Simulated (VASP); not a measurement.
# BH3 (Pm-3m) in VASP: further runs, part 2 of 2

VASP 6.6.1.

### 4 Relaxation of cell and atoms, PBE

This run uses another cell than the first one, of 5.52 Å³/atom.

Contents of INCAR:

```
SYSTEM = BH3
  PREC = Accurate
  ENCUT = 500
  EDIFF = 1E-7
  ISMEAR = 0
  SIGMA = 0.1
  LREAL = .False.
  LASPH = .True.
  NELM = 120
  ALGO = Normal
  ISIF = 3
  LWAVE = .False.
  LCHARG = .False.
  GGA = PE
  IBRION = 2
  NSW = 100
  EDIFFG = -0.01
  GGA_COMPAT = .False.
  NELMIN = 4
```

Contents of KPOINTS:

```
regular mesh
0
Gamma
  16 16 16
  0 0 0
```

Contents of POSCAR:

```
BH3
1.0
    2.8057091107      0.0000000000      0.0000000000
    0.0000000000      2.8057091107      0.0000000000
    0.0000000000      0.0000000000      2.8057091107
B H
1 3
Direct
    0.5000000000      0.5000000000      0.5000000000
    0.0000000000      0.5000000000      0.5000000000
    0.5000000000      0.0000000000      0.5000000000
    0.5000000000      0.5000000000      0.0000000000
```

Potentials or basis: VASP PAW PBE potentials, release 64 (B, H).

On the command line:

```bash
$ cat potpaw_PBE.64/B/POTCAR potpaw_PBE.64/H/POTCAR > POTCAR
$ mpirun -np 1 vasp_std > vasp.out
```

OUTCAR:

```text
SYSTEM = BH3
   PREC = Accurate
   ENCUT = 500
   EDIFF = 1E-7
   ISMEAR = 0
   LREAL = .False.
   LASPH = .True.
   NELM = 120
   ISIF = 3
   GGA = PE
   IBRION = 2
   NSW = 100
   EDIFFG = -0.01
   NELMIN = 4

 ion  position               nearest neighbor table
   1  0.500  0.500  0.500-   2 1.40   3 1.40   4 1.40   4 1.40   3 1.40   2 1.40
   2  0.000  0.500  0.500-   1 1.40   1 1.40
   3  0.500  0.000  0.500-   1 1.40   1 1.40
   4  0.500  0.500  0.000-   1 1.40   1 1.40

  LATTYP: Found a simple cubic cell.
 ALAT       =     2.8057091107

  Lattice vectors:

 A1 = (   2.8057091107,   0.0000000000,   0.0000000000)
 A2 = (   0.0000000000,   2.8057091107,   0.0000000000)
 A3 = (   0.0000000000,   0.0000000000,   2.8057091107)

Analysis of symmetry for initial positions (statically):
=====================================================================
 Subroutine PRICEL returns:
 Original cell was already a primitive cell.

 Routine SETGRP: Setting up the symmetry group for a
 simple cubic supercell.

 Subroutine GETGRP returns: Found 48 space group operations
 (whereof 48 operations were pure point group operations)
 out of a pool of 48 trial point group operations.

The static configuration has the point symmetry O_h .

Analysis of symmetry for dynamics (positions and initial velocities):
=====================================================================
 Subroutine PRICEL returns:
 Original cell was already a primitive cell.

 Routine SETGRP: Setting up the symmetry group for a
 simple cubic supercell.

 Subroutine GETGRP returns: Found 48 space group operations
 (whereof 48 operations were pure point group operations)
 out of a pool of 48 trial point group operations.

The dynamic configuration has the point symmetry O_h .

 Subroutine INISYM returns: Found 48 space group operations
 (whereof 48 operations are pure point group operations),
 and found     1 'primitive' translations

[... 121 lines left out ...]
  Thomas-Fermi vector in A             =   2.195644
   LORBIT       =      0    0 simple, 1 ext, 2 COOP (PROOUT), +10 PAW based schemes
   GGA     = PE    functional components
   LHFCALC =     F    Hartree Fock is set to
   AEXX    =    0.0000 exact exchange contribution
   IVDW    =     0    specifies the selected vdW correction
   LEPSILON=     F    determine dielectric tensor
   LRPA    =     F    only Hartree local field effects (RPA)
 conjugate gradient relaxation of ions
 non-spin polarized calculation
 Gauss-broadening in eV      SIGMA  =   0.10
  energy-cutoff  :      500.00
  volume of cell :       22.09
 maximum number of plane-waves:       587
   NGX = 11   NGY = 11   NGZ = 11

 number of electron       6.0000003 magnetization

 Free energy of the ion-electron system (eV)
  ---------------------------------------------------
  ext. energy  EPLUGINS =         0.00000000
  ---------------------------------------------------
  free energy    TOTEN  =       -15.09389029 eV

  energy without entropy =      -15.09302773  energy(sigma->0) =      -15.09345901

 E-fermi :   1.7965     XC(G=0):  -9.3331

 val. band max:        1.7964962992   @ k =   0.0625   0.0000   0.0000
 cond. band min:       1.8175563397   @ k =   0.3125   0.3125   0.3125
 fundamental gap:      0.0210600406
 Fermi energy:         1.7965256581

 k-point     1 :       0.0000    0.0000    0.0000
  band No.  band energies     occupation
      1     -11.9978      2.00000
      2       2.9896      0.00000
      3       2.9896      0.00000
      4       4.2180      0.00000
      5       4.2180      0.00000
      6       4.2180      0.00000
      7      12.5606      0.00000
[... 221 lines left out ...]
 k-point    24 :       0.5000    0.1250    0.0000
  band No.  band energies     occupation
      1      -9.0704      2.00000
      2      -6.2449      2.00000
      3       1.5357      1.99977
      4       5.4304      0.00000
      5       7.3635      0.00000
      6      11.4599      0.00000
      7      15.0338      0.00000

 [... further k-points ...]
[... 5 lines left out ...]
  --------------------------------------------------------------------------------------
  -------------------------------------------------------------------------------------
  Total       -0.0064148     -0.0064148     -0.0064148      0.0000000     -0.0000000      0.0000000
  in kB       -0.4653330     -0.4653330     -0.4653330      0.0000000     -0.0000000      0.0000000
  external PRESSURE =      -0.4653330 kB  Pullay stress =       0.0000000 kB

 VOLUME and BASIS-vectors are now :
 -----------------------------------------------------------------------------
  energy-cutoff  :      500.00
  volume of cell :       22.09
      direct lattice vectors                 reciprocal lattice vectors
     2.805709111  0.000000000  0.000000000     0.356416136  0.000000000  0.000000000
     0.000000000  2.805709111  0.000000000     0.000000000  0.356416136  0.000000000
     0.000000000  0.000000000  2.805709111     0.000000000  0.000000000  0.356416136

 POSITION                                       TOTAL-FORCE (eV/Angst)
 -----------------------------------------------------------------------------------
      1.40285      1.40285      1.40285         0.000000      0.000000      0.000000
      0.00000      1.40285      1.40285         0.000000      0.000000      0.000000
      1.40285      0.00000      1.40285         0.000000      0.000000      0.000000
      1.40285      1.40285      0.00000         0.000000      0.000000      0.000000
 -----------------------------------------------------------------------------------
    total drift:                                0.000000     -0.000000      0.000000

  FREE ENERGIE OF THE ION-ELECTRON SYSTEM (eV)
  ---------------------------------------------------
  free  energy   TOTEN  =       -15.0938902918 eV

  energy  without entropy=      -15.0930277250  energy(sigma->0) =      -15.09345901

 reached required accuracy - stopping structural energy minimisation
```

It took 13 s on 1 thread of Intel Xeon 8481C, shared host; peak memory 0.14 GiB.

What came out:

```
Free energy             : -15.0939 eV
Pressure after relaxing : 0.0 GPa
Band gap on the k mesh  : zero (bands 3 and 4 overlap by 4.44 eV)
```

Final structure:
```
B H
1.0
     2.80571    0.00000    0.00000
     0.00000    2.80571    0.00000
     0.00000    0.00000    2.80571
B H
1 3
Direct
  0.50000 0.50000 0.50000
  0.00000 0.50000 0.50000
  0.50000 0.00000 0.50000
  0.50000 0.50000 0.00000
```

Caveat: the relaxation stopped at its first step, so nothing moved.

### 5 Overview

```csv
task,cell,k mesh,gap on the mesh (eV),pressure (GPa)
single point,"a = 3.181 Å, 4 atoms",6 × 6 × 6,none,-21.1
single point,"a = 2.808 Å, 4 atoms",16 × 16 × 16,none,-0.3
relaxation of cell and atoms,"relaxed from a = 2.806 Å, 4 atoms",16 × 16 × 16,none,0.0
```

Alike in all rows: level PBE; potentials or basis VASP PAW PBE potentials, release 64 (B, H); no spin polarisation; cutoff (eV) 500; smearing gaussian 0.1 eV.

Caveats: the cell stands under tension (at least some runs); the relaxation stopped at its first step, so nothing moved (at least some runs).

Absolute energies hang on the potentials; compare differences alone.

The gap in the log of VASP goes by the Fermi energy; the results here count the filled bands.